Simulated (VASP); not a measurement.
# Ti3SiN4 (P4/mmm) in VASP: further runs, part 2 of 2

VASP 6.6.1. Earlier steps stand in the parts before.

## Step 3: Single point, PBE, collinear spin

INCAR reads:

```
PREC = Accurate
ENCUT = 600
EDIFF = 1E-6
ISMEAR = 0
SIGMA = 0.1
LREAL = False
LASPH = True
NELM = 200
ALGO = Normal
ISIF = 2
LWAVE = False
LCHARG = True
ISPIN = 2
MAGMOM = 1 1 1 0 0 0 0 0
LORBIT = 11
LMAXMIX = 4
GGA = PE
LELF = True
LVHAR = True
NBANDS = 44
GGA_COMPAT = False
```

KPOINTS reads:

```
Automatic mesh
0
Gamma
  6 6 2
```

POSCAR reads:

```
Ti3SiN4
1.0
    2.9695031862      0.0000000000      0.0000000000
    0.0000000000      2.9695031862      0.0000000000
    0.0000000000      0.0000000000      8.4338224949
Ti Si N
3 1 4
Direct
    0.0000000000      0.0000000000      0.7388693230
    0.5000000000      0.5000000000      0.5000000000
    0.0000000000      0.0000000000      0.2611306770
    0.5000000000      0.5000000000      0.0000000000
    0.0000000000      0.0000000000      0.5000000000
    0.5000000000      0.5000000000      0.2249095306
    0.0000000000      0.0000000000      0.0000000000
    0.5000000000      0.5000000000      0.7750904694
```

Potentials or basis: VASP PAW PBE potentials, release 64 (Ti_sv, Si, N).

Command:

```console
$ cat potpaw_PBE.64/Ti_sv/POTCAR potpaw_PBE.64/Si/POTCAR potpaw_PBE.64/N/POTCAR > POTCAR
$ mpirun -np 1 vasp_std > vasp.out
```

OUTCAR:

```text
PREC = Accurate
   ENCUT = 600
   EDIFF = 1E-6
   ISMEAR = 0
   LREAL = False
   LASPH = True
   NELM = 200
   ISIF = 2
   ISPIN = 2
   LORBIT = 11
   GGA = PE

 ion  position               nearest neighbor table
   1  0.000  0.000  0.739-   5 2.01   8 2.12   8 2.12   8 2.12   8 2.12   7 2.20   2 2.91   2 2.91
                             2 2.91   2 2.91
   2  0.500  0.500  0.500-   5 2.10   5 2.10   5 2.10   5 2.10   8 2.32   6 2.32   3 2.91   3 2.91
                             1 2.91   3 2.91   1 2.91   1 2.91   3 2.91   1 2.91
   3  0.000  0.000  0.261-   5 2.01   6 2.12   6 2.12   6 2.12   6 2.12   7 2.20   2 2.91   2 2.91
                             2 2.91   2 2.91
   4  0.500  0.500  0.000-   6 1.90   8 1.90   7 2.10   7 2.10   7 2.10   7 2.10
   5  0.000  0.000  0.500-   1 2.01   3 2.01   2 2.10   2 2.10   2 2.10   2 2.10
   6  0.500  0.500  0.225-   4 1.90   3 2.12   3 2.12   3 2.12   3 2.12   2 2.32
   7  0.000  0.000  0.000-   4 2.10   4 2.10   4 2.10   4 2.10   1 2.20   3 2.20
   8  0.500  0.500  0.775-   4 1.90   1 2.12   1 2.12   1 2.12   1 2.12   2 2.32

  LATTYP: Found a simple tetragonal cell.
 ALAT       =     2.9695031862
 C/A-ratio  =     2.8401459659

  Lattice vectors:

 A1 = (   2.9695031862,   0.0000000000,   0.0000000000)
 A2 = (   0.0000000000,   2.9695031862,   0.0000000000)
 A3 = (   0.0000000000,   0.0000000000,   8.4338224949)

Analysis of symmetry for initial positions (statically):
=====================================================================
 Subroutine PRICEL returns:
 Original cell was already a primitive cell.

 Routine SETGRP: Setting up the symmetry group for a
 simple tetragonal supercell.

 Subroutine GETGRP returns: Found 16 space group operations
 (whereof 16 operations were pure point group operations)
 out of a pool of 16 trial point group operations.

The static configuration has the point symmetry D_4h.

Analysis of symmetry for dynamics (positions and initial velocities):
[... 1092 lines left out ...]

 spin component 2

 k-point     1 :       0.0000    0.0000    0.0000
  band No.  band energies     occupation
      1     -45.8617      1.00000
      2     -45.8374      1.00000
      3     -45.6658      1.00000
      4     -22.3261      1.00000
      5     -22.2121      1.00000
      6     -22.0414      1.00000
[... 889 lines left out ...]
     41      15.3652      0.00000
     42      15.4061      0.00000
 [bands above 42 left out]

------------------------ aborting loop because EDIFF is reached ----------------------------------------

  FORCE on cell =-STRESS in cart. coord.  units (eV):
  Direction    XX          YY          ZZ          XY          YZ          ZX
  --------------------------------------------------------------------------------------
  -------------------------------------------------------------------------------------
  Total        0.1830345      0.1830345      0.0343510      0.0000000     -0.0000000      0.0000000
  in kB        3.9432247      3.9432247      0.7400445      0.0000000     -0.0000000      0.0000000
  external PRESSURE =       2.8754979 kB  Pullay stress =       0.0000000 kB

 VOLUME and BASIS-vectors are now :
 -----------------------------------------------------------------------------
  energy-cutoff  :      600.00
  volume of cell :       74.37
      direct lattice vectors                 reciprocal lattice vectors
     2.969503186  0.000000000  0.000000000     0.336756668  0.000000000  0.000000000
     0.000000000  2.969503186  0.000000000     0.000000000  0.336756668  0.000000000
     0.000000000  0.000000000  8.433822495     0.000000000  0.000000000  0.118570198

 POSITION                                       TOTAL-FORCE (eV/Angst)
 -----------------------------------------------------------------------------------
      0.00000      0.00000      6.23149         0.000000     -0.000000      0.008923
      1.48475      1.48475      4.21691         0.000000      0.000000      0.000000
      0.00000      0.00000      2.20233         0.000000     -0.000000     -0.008923
      1.48475      1.48475      0.00000         0.000000      0.000000      0.000000
      0.00000      0.00000      4.21691         0.000000      0.000000      0.000000
      1.48475      1.48475      1.89685         0.000000     -0.000000      0.002605
      0.00000      0.00000      0.00000         0.000000      0.000000      0.000000
      1.48475      1.48475      6.53698         0.000000      0.000000     -0.002605
 -----------------------------------------------------------------------------------
    total drift:                                0.000000     -0.000000      0.000000

  FREE ENERGIE OF THE ION-ELECTRON SYSTEM (eV)
  ---------------------------------------------------
  free  energy   TOTEN  =       -72.2636842471 eV

  energy  without entropy=      -72.2515361446  energy(sigma->0) =      -72.25761020

 total charge

# of ion       s       p       d       tot
------------------------------------------
    1        2.190   6.236   2.009  10.435
    2        2.172   6.204   2.056  10.431
    3        2.190   6.236   2.009  10.435
    4        0.698   0.703   0.000   1.401
    5        1.249   2.531   0.000   3.780
    6        1.239   2.521   0.000   3.760
    7        1.230   2.480   0.000   3.710
    8        1.239   2.521   0.000   3.760
--------------------------------------------------
tot         12.208  29.431   6.073  47.712

 magnetization (x)

# of ion       s       p       d       tot
------------------------------------------
    1        0.000  -0.000  -0.000  -0.000
    2        0.000  -0.000  -0.000  -0.000
    3        0.000  -0.000  -0.000  -0.000
    4       -0.000   0.000   0.000  -0.000
    5        0.000   0.000   0.000   0.000
    6        0.000   0.000   0.000   0.000
    7        0.000  -0.000   0.000  -0.000
    8        0.000   0.000   0.000   0.000
--------------------------------------------------
tot          0.000   0.000  -0.000  -0.000
```

Run time: 4.9 min. Hardware: 1 thread of Oxide Virtual Turin-like, shared host; peak memory 0.26 GiB.

Results:

- Free energy: -72.2637 eV
- Pressure: 0.3 GPa
- Largest force: 0.009 eV/Å
- Band gap on the k mesh: zero (filled and empty bands overlap)
- Net moment: 0.00 μB per cell
- Valence electrons inside the program's atomic spheres: Ti 10.44, 10.43 (each value once); Si 1.40; N 3.78, 3.76, 3.71 (each value once)

Forces on the atoms (eV/Å):
```
Ti   0.000  0.000  0.009
Ti   0.000  0.000  0.000
Ti   0.000  0.000 -0.009
Si   0.000  0.000  0.000
N    0.000  0.000  0.000
N    0.000  0.000  0.003
N    0.000  0.000  0.000
N    0.000  0.000 -0.003
```

Stress tensor (GPa, compression positive):
```
0.39 0.00 0.00
0.00 0.39 0.00
0.00 0.00 0.07
```

Caveat: the k points lie up to 0.37 Å⁻¹ apart, too coarse for converged energies and pressures of a metal.

## Step 4: Single point, PBE, collinear spin

This run uses another cell than the first one, of 12.39 Å³/atom.

INCAR is that of step 3.

KPOINTS is that of step 3.

POSCAR reads:

```
Ti3SiN4
1.0
    3.2725440900      0.0000000000      0.0000000000
    0.0000000000      3.2725440900      0.0000000000
    0.0000000000      0.0000000000      9.2561524700
Ti Si N
3 1 4
Direct
    0.0000000000      0.0000000000      0.7500000000
    0.5000000000      0.5000000000      0.5000000000
    0.0000000000      0.0000000000      0.2500000000
    0.5000000000      0.5000000000      0.0000000000
    0.0000000000      0.0000000000      0.5000000000
    0.5000000000      0.5000000000      0.2500000000
    0.0000000000      0.0000000000      0.0000000000
    0.5000000000      0.5000000000      0.7500000000
```

Potentials or basis: VASP PAW PBE potentials, release 64 (Ti_sv, Si, N).

Command:

```console
$ cat potpaw_PBE.64/Ti_sv/POTCAR potpaw_PBE.64/Si/POTCAR potpaw_PBE.64/N/POTCAR > POTCAR
$ mpirun -np 1 vasp_std > vasp.out
```

OUTCAR:

```text
PREC = Accurate
   ENCUT = 600
   EDIFF = 1E-6
   ISMEAR = 0
   LREAL = False
   LASPH = True
   NELM = 200
   ISIF = 2
   ISPIN = 2
   LORBIT = 11
   GGA = PE

 ion  position               nearest neighbor table
   1  0.000  0.000  0.750-   5 2.31   7 2.31   8 2.31   8 2.31   8 2.31   8 2.31
   2  0.500  0.500  0.500-   6 2.31   8 2.31   5 2.31   5 2.31   5 2.31   5 2.31
   3  0.000  0.000  0.250-   5 2.31   7 2.31   6 2.31   6 2.31   6 2.31   6 2.31
   4  0.500  0.500  0.000-   6 2.31   8 2.31   7 2.31   7 2.31   7 2.31   7 2.31
   5  0.000  0.000  0.500-   1 2.31   3 2.31   2 2.31   2 2.31   2 2.31   2 2.31
   6  0.500  0.500  0.250-   2 2.31   4 2.31   3 2.31   3 2.31   3 2.31   3 2.31
   7  0.000  0.000  0.000-   1 2.31   3 2.31   4 2.31   4 2.31   4 2.31   4 2.31
   8  0.500  0.500  0.750-   2 2.31   4 2.31   1 2.31   1 2.31   1 2.31   1 2.31

  LATTYP: Found a simple tetragonal cell.
 ALAT       =     3.2725440900
 C/A-ratio  =     2.8284271244

[... 2042 lines left out ...]
      0.00000      0.00000      0.00000        -0.000000     -0.000000      0.000000
      1.63627      1.63627      6.94211         0.000000      0.000000      0.212018
 -----------------------------------------------------------------------------------
    total drift:                                0.000000      0.000000      0.000000

  FREE ENERGIE OF THE ION-ELECTRON SYSTEM (eV)
  ---------------------------------------------------
  free  energy   TOTEN  =       -68.3724247501 eV

  energy  without entropy=      -68.3465658722  energy(sigma->0) =      -68.35949531

 total charge

# of ion       s       p       d       tot
------------------------------------------
    1        2.140   6.114   1.737   9.990
    2        2.137   6.114   1.764  10.015
    3        2.140   6.114   1.737   9.990
    4        0.895   0.491   0.000   1.386
    5        1.236   2.339   0.000   3.575
    6        1.247   2.321   0.000   3.568
    7        1.283   2.252   0.000   3.535
    8        1.247   2.321   0.000   3.568
--------------------------------------------------
tot         12.325  28.065   5.237  45.627

 magnetization (x)

# of ion       s       p       d       tot
------------------------------------------
    1        0.000   0.000   0.000   0.000
    2        0.000   0.000   0.000   0.000
    3        0.000   0.000   0.000   0.000
    4        0.000   0.000   0.000   0.000
    5       -0.000  -0.000   0.000  -0.000
    6       -0.000  -0.000   0.000  -0.000
    7        0.000   0.000   0.000   0.000
    8       -0.000  -0.000   0.000  -0.000
--------------------------------------------------
tot          0.000  -0.000   0.001   0.001
```

OSZICAR:

```text
N       E                     dE             d eps       ncg     rms          rms(c)
DAV:   1     0.788929101874E+03    0.78893E+03   -0.30795E+04  3520   0.170E+03
DAV:   2     0.446097997746E+02   -0.74432E+03   -0.70747E+03  3532   0.510E+02
[... 12 lines left out ...]
DAV:  15    -0.683722728709E+02   -0.11735E-03   -0.40133E-04  4808   0.122E-01    0.660E-02
DAV:  16    -0.683723942522E+02   -0.12138E-03   -0.20517E-04  4964   0.638E-02    0.322E-02
DAV:  17    -0.683724153829E+02   -0.21131E-04   -0.52361E-05  4540   0.376E-02    0.245E-02
DAV:  18    -0.683724210822E+02   -0.56993E-05   -0.19712E-05  4592   0.286E-02    0.973E-03
DAV:  19    -0.683724248083E+02   -0.37261E-05   -0.71263E-06  3996   0.126E-02    0.499E-03
DAV:  20    -0.683724247501E+02    0.58177E-07   -0.14239E-06  2312   0.687E-03
   1 F= -.68372425E+02 E0= -.68359495E+02  d E =-.258589E-01  mag=     0.0007
```

It took 8.5 min on 1 thread of Oxide Virtual Turin-like, shared host; peak memory 0.34 GiB.

What came out:

- Free energy: -68.3724 eV
- Pressure: -36.4 GPa
- Largest force: 0.794 eV/Å
- Band gap on the k mesh: zero (filled and empty bands overlap)
- Net moment: 0.00 μB per cell
- Valence electrons inside the program's atomic spheres: Ti 9.99, 10.02 (each value once); Si 1.39; N 3.58, 3.57, 3.54 (each value once)

Forces on the atoms (eV/Å):
```
Ti   0.000  0.000 -0.794
Ti   0.000  0.000  0.000
Ti   0.000  0.000  0.794
Si   0.000  0.000  0.000
N    0.000  0.000  0.000
N    0.000  0.000 -0.212
N    0.000  0.000  0.000
N    0.000  0.000  0.212
```

Levels at points of the mesh, in eV from the Fermi level:
Spin up:
```tsv
k point	band 27	band 28	band 29	band 30	band 31	band 32	band 33	band 34
(0.00, 0.00, 0.00)	-1.84	-1.66	-1.64	-1.64	-1.27	-0.68	0.01	0.01
(0.50, 0.00, 0.00)	-3.45	-2.53	0.63	0.84	0.90	1.05	1.12	1.13
(0.50, 0.50, 0.00)	-2.84	-2.58	-1.71	-1.50	-1.50	0.60	0.60	1.18
(0.00, 0.00, 0.50)	-1.91	-1.91	-1.82	-1.33	-0.88	-0.65	0.37	0.37
(0.50, 0.00, 0.50)	-3.17	-2.55	0.59	0.84	0.87	0.89	0.94	0.97
(0.50, 0.50, 0.50)	-3.36	-3.35	-0.82	-0.80	-0.80	-0.03	-0.03	1.39
```
Spin down:
```
           k point  band 27  band 28  band 29  band 30  band 31  band 32  band 33  band 34
(0.00, 0.00, 0.00)    -1.84    -1.66    -1.64    -1.64    -1.27    -0.68     0.01     0.01
(0.50, 0.00, 0.00)    -3.45    -2.53     0.63     0.84     0.90     1.05     1.12     1.13
(0.50, 0.50, 0.00)    -2.84    -2.58    -1.71    -1.49    -1.49     0.60     0.60     1.18
(0.00, 0.00, 0.50)    -1.91    -1.91    -1.82    -1.33    -0.88    -0.65     0.37     0.37
(0.50, 0.00, 0.50)    -3.17    -2.55     0.59     0.84     0.87     0.89     0.94     0.97
(0.50, 0.50, 0.50)    -3.36    -3.35    -0.82    -0.80    -0.80    -0.03    -0.03     1.39
```

Caveat: the cell stands under tension.

## Step 5: Summary

| spin | cell | k mesh | gap on the mesh (eV) | pressure (GPa) | moment (μB) | largest force (eV/Å) |
| --- | --- | --- | --- | --- | --- | --- |
| off | a = 2.973, b = 2.973, c = 8.401 Å, 8 atoms, atomic positions A | 12 × 12 × 6 | none | 0.2 | - | 0.01 |
| collinear | a = 2.970, b = 2.970, c = 8.434 Å, 8 atoms, atomic positions B | 6 × 6 × 2 | none | 0.3 | 0.00 | 0.01 |
| collinear | a = 3.273, b = 3.273, c = 9.256 Å, 8 atoms, atomic positions C | 6 × 6 × 2 | none | -36.4 | 0.00 | 0.79 |

Alike in all rows: task single point; level PBE; potentials or basis VASP PAW PBE potentials, release 64 (Ti_sv, Si, N); cutoff (eV) 600; smearing gaussian 0.1 eV.

Caveats: some runs use coarse meshes; the cell stands under tension (at least some runs).

Absolute energies hang on the potentials; compare differences alone.
